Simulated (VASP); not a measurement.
A run of VASP 6.6.1 is set up as follows.

The input INCAR:

```
SYSTEM = SrCl2
PREC = Accurate ; ENCUT = 520
EDIFF = 1E-7 ; ISMEAR = 0
SIGMA = 0.01 ; LREAL = .False.
LASPH = .True. ; NELM = 100
ALGO = Normal ; ISIF = 2
LWAVE = .False. ; LCHARG = .True.
GGA = PE ; LELF = .True.
LVHAR = .True. ; NBANDS = 19
```

KPOINTS

```
regular mesh
0
Gamma
  4 4 4
  0 0 0
```

Contents of POSCAR:

```
SrCl2
1.0
    0.0000000000      3.4976509436      3.4976509436
    3.4976509436      0.0000000000      3.4976509436
    3.4976509436      3.4976509436      0.0000000000
Sr Cl
1 2
Direct
    0.0000000000      0.0000000000      0.0000000000
    0.2500000000      0.2500000000      0.2500000000
    0.7500000000      0.7500000000      0.7500000000
```

Potentials or basis: VASP PAW PBE potentials, release 64 (Sr_sv, Cl).

Run with:

```sh
$ cat potpaw_PBE.64/Sr_sv/POTCAR potpaw_PBE.64/Cl/POTCAR > POTCAR
$ mpirun -np 1 vasp_std > vasp.out
```

(1) Predict the band gap on the k mesh.

(2) Estimate the pressure.

Answers

(1) 5.31 eV (least direct gap 5.51 eV).

(2) 0.8 GPa.

The PBE single point behind this (3 atoms in its input) took 23 s of wall time on one MPI rank of Intel Xeon Platinum 8375C (Ice Lake). The host was shared with other jobs, which can slow a run.
